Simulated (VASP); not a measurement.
# Al5Cu3 (P4/mmm) in VASP: single point with PBE

Aim: the single point of Al5Cu3 with PBE.

Everything below comes from runs of VASP 6.6.1. Logs are shortened: lines on timing, memory, paths and dates and some standing lists are left out, and cuts for length are marked.

**1. The cell of the first run**

Symmetry: P4/mmm, No. 123, tetragonal system. The conventional cell has a = 3.881 Å, b = 3.881 Å, c = 7.704 Å, α = 90.00°, β = 90.00°, γ = 90.00°. Within 3.6 Å of Al (site symmetry 2mm) lie 6 Cu at 2.65 to 2.82 Å and 7 Al at 2.74 to 3.60 Å. Al (site symmetry 4/mmm) has 4 Cu at 2.74 Å and 8 Al at 2.82 Å within 3.6 Å. Cu (site symmetry 4/mmm) has 8 Al at 2.65 Å and 4 Cu at 2.74 Å within 3.5 Å. Within 3.6 Å of Cu (site symmetry 4/mmm) lie 12 Al at 2.74 to 2.82 Å. Within 3.5 Å of Cu (site symmetry 4/mmm) lie 8 Al at 2.65 Å and 4 Cu at 2.74 Å.

The cell was generated, and may not be a known phase.

**2. Single point, PBE**

INCAR

```
SYSTEM = Al5Cu3
  PREC = Accurate
  ENCUT = 600
  EDIFF = 1E-6
  ISMEAR = 0
  SIGMA = 0.1
  LREAL = .FALSE.
  LASPH = .TRUE.
  NELM = 120
  ALGO = Normal
  ISIF = 2
  LWAVE = .FALSE.
  LCHARG = .FALSE.
  GGA = PE
  NBANDS = 34
  GGA_COMPAT = .FALSE.
```

KPOINTS

```
Automatic mesh
0
G
  4 4 2
  0 0 0
```

POSCAR

```
Al5Cu3
1.0
    3.8807169630      0.0000000000      0.0000000000
    0.0000000000      3.8807169630      0.0000000000
    0.0000000000      0.0000000000      7.7043877180
Al Cu
5 3
Direct
    0.0000000000      0.5000000000      0.2664016120
    0.0000000000      0.5000000000      0.7335983880
    0.5000000000      0.0000000000      0.2664016120
    0.5000000000      0.0000000000      0.7335983880
    0.0000000000      0.0000000000      0.0000000000
    0.0000000000      0.0000000000      0.5000000000
    0.5000000000      0.5000000000      0.0000000000
    0.5000000000      0.5000000000      0.5000000000
```

Potentials or basis: VASP PAW PBE potentials, release 64 (Al, Cu).

Launch:

```bash
$ cat potpaw_PBE.64/Al/POTCAR potpaw_PBE.64/Cu/POTCAR > POTCAR
$ mpirun -np 1 vasp_std > vasp.out
```

OUTCAR:

```text
SYSTEM = Al5Cu3
   PREC = Accurate
   ENCUT = 600
   EDIFF = 1E-6
   ISMEAR = 0
   LREAL = .FALSE.
   LASPH = .TRUE.
   NELM = 120
   ISIF = 2
   GGA = PE

 ion  position               nearest neighbor table
   1  0.000  0.500  0.266-   6 2.65   8 2.65   6 2.65   8 2.65   3 2.74   3 2.74   3 2.74   3 2.74
                             7 2.82   7 2.82   5 2.82   5 2.82
   2  0.000  0.500  0.734-   6 2.65   8 2.65   6 2.65   8 2.65   4 2.74   4 2.74   4 2.74   4 2.74
                             7 2.82   7 2.82   5 2.82   5 2.82
   3  0.500  0.000  0.266-   6 2.65   8 2.65   8 2.65   6 2.65   1 2.74   1 2.74   1 2.74   1 2.74
                             7 2.82   5 2.82   7 2.82   5 2.82
   4  0.500  0.000  0.734-   6 2.65   8 2.65   8 2.65   6 2.65   2 2.74   2 2.74   2 2.74   2 2.74
                             7 2.82   5 2.82   7 2.82   5 2.82
   5  0.000  0.000  0.000-   7 2.74   7 2.74   7 2.74   7 2.74   1 2.82   1 2.82   2 2.82   2 2.82
                             3 2.82   4 2.82   3 2.82   4 2.82
   6  0.000  0.000  0.500-   1 2.65   2 2.65   3 2.65   4 2.65   1 2.65   2 2.65   3 2.65   4 2.65
                             8 2.74   8 2.74   8 2.74   8 2.74
   7  0.500  0.500  0.000-   5 2.74   5 2.74   5 2.74   5 2.74   1 2.82   3 2.82   4 2.82   2 2.82
                             1 2.82   2 2.82   3 2.82   4 2.82
   8  0.500  0.500  0.500-   1 2.65   2 2.65   3 2.65   4 2.65   3 2.65   4 2.65   1 2.65   2 2.65
                             6 2.74   6 2.74   6 2.74   6 2.74

  LATTYP: Found a simple tetragonal cell.
 ALAT       =     3.8807169630
 C/A-ratio  =     1.9853000854

  Lattice vectors:

 A1 = (   3.8807169630,   0.0000000000,   0.0000000000)
 A2 = (   0.0000000000,   3.8807169630,   0.0000000000)
 A3 = (   0.0000000000,   0.0000000000,   7.7043877180)

Analysis of symmetry for initial positions (statically):
=====================================================================
 Subroutine PRICEL returns:
 Original cell was already a primitive cell.

 Routine SETGRP: Setting up the symmetry group for a
 simple tetragonal supercell.

 Subroutine GETGRP returns: Found 16 space group operations
 (whereof 16 operations were pure point group operations)
 out of a pool of 16 trial point group operations.

The static configuration has the point symmetry D_4h.

Analysis of symmetry for dynamics (positions and initial velocities):
=====================================================================
 Subroutine PRICEL returns:
 Original cell was already a primitive cell.

 Routine SETGRP: Setting up the symmetry group for a
 simple tetragonal supercell.

 Subroutine GETGRP returns: Found 16 space group operations
 (whereof 16 operations were pure point group operations)
 out of a pool of 16 trial point group operations.

The dynamic configuration has the point symmetry D_4h.

 Subroutine INISYM returns: Found 16 space group operations
 (whereof 16 operations are pure point group operations),
 and found     1 'primitive' translations

----------------------------------------------------------------------------------------

                                     Primitive cell

  volume of cell :     116.0278

  direct lattice vectors                    reciprocal lattice vectors
     3.880716963  0.000000000  0.000000000     0.257684343  0.000000000  0.000000000
     0.000000000  3.880716963  0.000000000     0.000000000  0.257684343  0.000000000
     0.000000000  0.000000000  7.704387718     0.000000000  0.000000000  0.129796168

  length of vectors
     3.880716963  3.880716963  7.704387718     0.257684343  0.257684343  0.129796168

  position of ions in fractional coordinates (direct lattice)
     0.000000000  0.500000000  0.266401612
     0.000000000  0.500000000  0.733598388
     0.500000000  0.000000000  0.266401612
     0.500000000  0.000000000  0.733598388
     0.000000000  0.000000000  0.000000000
     0.000000000  0.000000000  0.500000000
     0.500000000  0.500000000  0.000000000
     0.500000000  0.500000000  0.500000000

  ion indices of the primitive-cell ions
   primitive index   ion index
                 1           1
                 2           2
                 3           3
                 4           4
                 5           5
                 6           6
                 7           7
                 8           8

----------------------------------------------------------------------------------------

 KPOINTS: Automatic mesh

Automatic generation of k-mesh.
 Grid dimensions read from file:
 generate k-points for:    4    4    2

 Generating k-lattice:

  Cartesian coordinates                     Fractional coordinates (reciprocal lattice)
     0.064421086  0.000000000  0.000000000     0.250000000  0.000000000  0.000000000
     0.000000000  0.064421086  0.000000000     0.000000000  0.250000000  0.000000000
     0.000000000  0.000000000  0.064898084     0.000000000  0.000000000  0.500000000

  Length of vectors
     0.064421086  0.064421086  0.064898084

  Shift w.r.t. Gamma in fractional coordinates (k-lattice)
     0.000000000  0.000000000  0.000000000

 Subroutine IBZKPT returns following result:
 ===========================================

 Found     12 irreducible k-points:

 Following reciprocal coordinates:
            Coordinates               Weight
  0.000000  0.000000  0.000000      1.000000
  0.250000  0.000000  0.000000      4.000000
  0.500000  0.000000  0.000000      2.000000
  0.250000  0.250000  0.000000      4.000000
  0.500000  0.250000  0.000000      4.000000
  0.500000  0.500000  0.000000      1.000000
  0.000000  0.000000  0.500000      1.000000
  0.250000  0.000000  0.500000      4.000000
  0.500000  0.000000  0.500000      2.000000
  0.250000  0.250000  0.500000      4.000000
  0.500000  0.250000  0.500000      4.000000
  0.500000  0.500000  0.500000      1.000000
   k-points           NKPTS =     12   k-points in BZ     NKDIM =     12   number of bands    NBANDS=     34
   number of dos      NEDOS =    301   number of ions     NIONS =      8
   total plane-waves  NPLWV =  65536
   dimension x,y,z NGX =    32 NGY =   32 NGZ =   64
   dimension x,y,z NGXF=    64 NGYF=   64 NGZF=  128
   ions per type =               5   3
   NGX,Y,Z   is equivalent  to a cutoff of  13.71, 13.71, 13.81 a.u.
   NGXF,Y,Z  is equivalent  to a cutoff of  27.42, 27.42, 27.62 a.u.
 SYSTEM =  Al5Cu3
   PREC   = accura    normal or accurate (medium, high low for compatibility)
   ISTART =      0    job   : 0-new  1-cont  2-samecut
   ICHARG =      2    charge: 1-file 2-atom 10-const
   ISPIN  =      1    spin polarized calculation?
   LNONCOLLINEAR =      F non collinear calculations
   LSORBIT =      F    spin-orbit coupling
   LASPH  =      T    aspherical Exc in radial PAW
   ENCUT  =  600.0 eV  44.10 Ry    6.64 a.u.   7.75  7.75 15.39*2*pi/ulx,y,z
   NELM   =    120;   NELMIN=  2; NELMDL= -5     # of ELM steps
   EDIFF  = 0.1E-05   stopping-criterion for ELM
   LREAL  =      F    real-space projection
   EDIFFG = 0.1E-04   stopping-criterion for IOM
   NSW    =      0    number of steps for IOM
   IBRION =     -1    ionic relax: 0-MD 1-quasi-New 2-CG
   NFREE  =      0    steps in history (QN), initial steepest desc. (CG)
   ISIF   =      2    stress and relaxation
   ISYM   =      2    0-nonsym 1-usesym 2-fastsym
   POTIM  = 0.5000    time-step for ionic-motion
   TEBEG  =    0.0;   TEEND  =   0.0 temperature during run
   PSTRESS=    0.0 pullay stress
   NELECT =      48.0000    total number of electrons
   NUPDOWN=      -1.0000    fix difference up-down
   EMIN   =  10.00;   EMAX   =-10.00  energy-range for DOS
   EFERMI =   0.00;   METHOD = LEGACY
   ISMEAR =     0;   SIGMA  =   0.10  broadening in eV -4-tet -1-fermi 0-gaus
   EFERMI_NEDOS =   21; number of points for ismear=-14 and -15
   IALGO  =     38    algorithm
   IMIX   =      4    mixing-type and parameters
     AMIX     =   0.40;   BMIX     =  1.00
     AMIX_MAG =   1.60;   BMIX_MAG =  1.00
  volume/ion in A,a.u.               =      14.50        97.87
  Fermi-wavevector in a.u.,A,eV,Ry     =   1.219835  2.305155 20.245446  1.487998
  Thomas-Fermi vector in A             =   2.355074
   LORBIT       =      0    0 simple, 1 ext, 2 COOP (PROOUT), +10 PAW based schemes
   GGA     = PE    functional components
   LHFCALC =     F    Hartree Fock is set to
   AEXX    =    0.0000 exact exchange contribution
   IVDW    =     0    specifies the selected vdW correction
   LEPSILON=     F    determine dielectric tensor
   LRPA    =     F    only Hartree local field effects (RPA)
 non-spin polarized calculation
 Gauss-broadening in eV      SIGMA  =   0.10
  energy-cutoff  :      600.00
  volume of cell :      116.03
 maximum number of plane-waves:      3910
 NGX is ok and might be reduce to    32

 number of electron      47.9999980 magnetization

 Free energy of the ion-electron system (eV)
  ---------------------------------------------------
  ext. energy  EPLUGINS =         0.00000000
  ---------------------------------------------------
  free energy    TOTEN  =       -30.75418509 eV

  energy without entropy =      -30.74283220  energy(sigma->0) =      -30.74850864

 E-fermi :   8.3299     XC(G=0): -11.0281

 val. band max:        8.3163585170   @ k =   0.5000   0.5000   0.5000
 cond. band min:       8.3697427931   @ k =   0.5000   0.5000   0.5000
 fundamental gap:      0.0533842761
 Fermi energy:         8.3299259710

 k-point     1 :       0.0000    0.0000    0.0000
  band No.  band energies     occupation
      1      -2.7298      2.00000
      2      -0.5899      2.00000
      3       0.1379      2.00000
      4       3.1430      2.00000
      5       3.7665      2.00000
      6       3.7665      2.00000
[... 26 lines left out ...]
     33      15.2325      0.00000
     34      15.6341      0.00000
[... 376 lines left out ...]
      4       2.2113      2.00000
      5       2.3805      2.00000
      6       2.5423      2.00000
[... 26 lines left out ...]
     33      17.1013      0.00000
     34      17.1065      0.00000

------------------------ aborting loop because EDIFF is reached ----------------------------------------

  FORCE on cell =-STRESS in cart. coord.  units (eV):
  Direction    XX          YY          ZZ          XY          YZ          ZX
  --------------------------------------------------------------------------------------
  -------------------------------------------------------------------------------------
  Total        0.0874677      0.0874677     -0.0589547      0.0000000      0.0000000      0.0000000
  in kB        1.2078031      1.2078031     -0.8140791      0.0000000      0.0000000      0.0000000
  external PRESSURE =       0.5338424 kB  Pullay stress =       0.0000000 kB

 VOLUME and BASIS-vectors are now :
 -----------------------------------------------------------------------------
  energy-cutoff  :      600.00
  volume of cell :      116.03
      direct lattice vectors                 reciprocal lattice vectors
     3.880716963  0.000000000  0.000000000     0.257684343  0.000000000  0.000000000
     0.000000000  3.880716963  0.000000000     0.000000000  0.257684343  0.000000000
     0.000000000  0.000000000  7.704387718     0.000000000  0.000000000  0.129796168

 POSITION                                       TOTAL-FORCE (eV/Angst)
 -----------------------------------------------------------------------------------
      0.00000      1.94036      2.05246         0.000000     -0.000000     -0.036062
      0.00000      1.94036      5.65193        -0.000000      0.000000      0.036062
      1.94036      0.00000      2.05246         0.000000     -0.000000     -0.036062
      1.94036      0.00000      5.65193        -0.000000      0.000000      0.036062
      0.00000      0.00000      0.00000        -0.000000      0.000000      0.000000
      0.00000      0.00000      3.85219        -0.000000      0.000000      0.000000
      1.94036      1.94036      0.00000        -0.000000      0.000000      0.000000
      1.94036      1.94036      3.85219        -0.000000      0.000000      0.000000
 -----------------------------------------------------------------------------------
    total drift:                                0.000000     -0.000000     -0.000000

  FREE ENERGIE OF THE ION-ELECTRON SYSTEM (eV)
  ---------------------------------------------------
  free  energy   TOTEN  =       -30.7541850934 eV

  energy  without entropy=      -30.7428321959  energy(sigma->0) =      -30.74850864
```

It took 74 s on 1 thread of Intel Xeon 8481C, shared host; peak memory 0.26 GiB.

What came out:

| Property | Result |
| --- | --- |
| Free energy | -30.7542 eV |
| Pressure | 0.1 GPa |
| Largest force | 0.036 eV/Å |
| Band gap on the k mesh | zero (bands 24 and 25 overlap by 2.62 eV) |

Forces on the atoms (eV/Å):
```
Al   0.000  0.000 -0.036
Al   0.000  0.000  0.036
Al   0.000  0.000 -0.036
Al   0.000  0.000  0.036
Al   0.000  0.000  0.000
Cu   0.000  0.000  0.000
Cu   0.000  0.000  0.000
Cu   0.000  0.000  0.000
```

Caveat: the k points lie up to 0.41 Å⁻¹ apart, too coarse for converged energies and pressures of a metal.

The gap in the log of VASP goes by the Fermi energy; the results here count the filled bands.